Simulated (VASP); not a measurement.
YIn:

```
Y In
1.0
     3.81000    0.00000    0.00000
     0.00000    3.81000    0.00000
     0.00000    0.00000    3.81000
Y In
1 1
Direct
  0.50000 0.50000 0.50000
  0.00000 0.00000 0.00000
```

```yaml
Program: VASP 6.6.1
Task: relaxation of cell and atoms
Functional: PBEsol
Potentials_or_basis: VASP PAW PBE potentials, release 64 (Y_sv, In_d)
Cutoff: 500 eV
k_mesh: 10 × 10 × 10
Occupations: fermi-dirac, width 0.1 eV
Spin: no spin polarisation
```

At the start: pressure -4.4 GPa; volume 27.65 Å³/atom.

Task: Where does the relaxation end?

Result: Over 3 steps the energy falls by 32.8 meV/atom and the volume is 25.45 Å³/atom (-8.0 %); space group Pm-3m (No. 221, to 0.1 Å) before and after.

Step by step:
```tsv
step	energy change (eV)	largest force (eV/Å)	pressure (GPa)	volume (Å³)
1	0.0000	0.0000	-4.42	55.31
2	-0.0565	0.0000	2.02	49.42
3	-0.0656	0.0000	0.01	50.89
```

Final structure:
```
Y In
1.0
     3.70587    0.00000    0.00000
     0.00000    3.70587    0.00000
     0.00000    0.00000    3.70587
Y In
1 1
Direct
  0.50000 0.50000 0.50000
  0.00000 0.00000 0.00000
```

Caveat: the PAW data sets were made with another functional, which shifts forces and pressure a little.

Time and hardware: the PBEsol cell relaxation behind this (2 atoms in its input) took 2.3 min on one MPI rank of Intel Xeon (Emerald Rapids). Launch command: `mpirun -np 1 vasp_std > vasp.out`. The host was shared with other jobs.
